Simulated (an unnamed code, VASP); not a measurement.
## One calculation of ReOs2, two programs

File INCAR:

```
ALGO     = Normal         # electronic algorithm
EDIFF    = 1E-6           # SCF threshold, eV
EDIFFG   = -0.04          # ionic threshold
ENCUT    = 600            # plane-wave cutoff, eV
GGA      = PE             # functional
IBRION   = 2              # ionic algorithm
ISIF     = 3              # what is computed and relaxed
ISMEAR   = 0              # smearing method
LASPH    = True           # aspherical terms in the spheres
LCHARG   = False          # write CHGCAR
LREAL    = False          # projectors in reciprocal space
LWAVE    = False          # write WAVECAR
NELM     = 100            # most SCF steps
NSW      = 90             # ionic steps
PREC     = Accurate       # precision mode
SIGMA    = 0.1            # smearing width, eV
```

The input KPOINTS:

```
k-points
0
Gamma
  6 6 6
```

The input POSCAR:

```
ReOs2
1.0
    3.4509109429      0.0000000000      0.0000000000
   -1.7254554715      2.9885765428      0.0000000000
    0.0000000000      0.0000000000      3.7260666328
Re Os
1 2
Direct
    0.0000000000      0.0000000000      0.0000000000
    0.3333333333      0.6666666667      0.5000000000
    0.6666666667      0.3333333333      0.5000000000
```

Input for the unnamed code:

```yaml
crystal:
  lattice:
    - [3.4509109429, 0.0, 0.0]
    - [-1.7254554715, 2.9885765428, 0.0]
    - [0.0, 0.0, 3.7260666328]
  atoms:
    - { symbol: Re, position: [0.0, 0.0, 0.0] }
    - { symbol: Os, position: [0.3333333333, 0.6666666667, 0.5] }
    - { symbol: Os, position: [0.6666666667, 0.3333333333, 0.5] }
basis:
  ecutwfc: 420
kpoints:
  mp_grid: { grid: [6, 6, 6] }
hamiltonian:
  xc: pbe
scf:
  occupations: { method: gaussian, width: 0.1 }
  lower_state_search: "off"
output:
  forces: true
  stress: true
  eigenvalues: true
relax:
  adjacent_minimum: "off"
  f_tol: 0.04
  max_steps: 70
  cell: { stress_tol: 0.4 }
```

Alike in both runs: task relaxation of cell and atoms; functional PBE; k mesh 6 × 6 × 6; occupations gaussian, width 0.1 eV; no spin polarisation.

|  | VASP | unnamed code |
| --- | --- | --- |
| version | VASP 6.6.1 | unnamed code |
| potentials or method | VASP PAW PBE potentials, release 64 (Re, Os), cutoff 600 eV | scalar-relativistic, plane waves, PAW |
| valence electrons in the cell | 23 | 47 |

```tsv
	VASP	unnamed code	unnamed code less VASP
gap on the k mesh at the Fermi level, each at its own relaxed structure (eV)	none	none	-
relaxed volume (Å³/atom)	14.80	14.80	+0.001
relaxed cell length with the largest relative difference (Å)	2.738	2.738	+0.0004
```

A gap of «none» marks a metal or a gap that the smearing closes. VASP's potentials hold 23 valence electrons a cell and the unnamed code's 47, so a difference there can come from the potentials and not from the codes.

Spin-orbit coupling is off throughout. Noted on VASP's run: the volume moved by over 15 %.

Cost of the runs:

- unnamed code: 30 s of wall time on 1 thread of an Arm Neoverse V1, started by `dft run input.yaml --threads 1 --pin off --max-ram 2560MiB --backend cpu --events-out ev --progress --plain --runs-dir out`.

Each time is that of a single run on a shared host, so it is rough. The unnamed code's time covers its whole relaxation, of 15 steps. The unnamed code was a development build. These times show the scale of the cost.
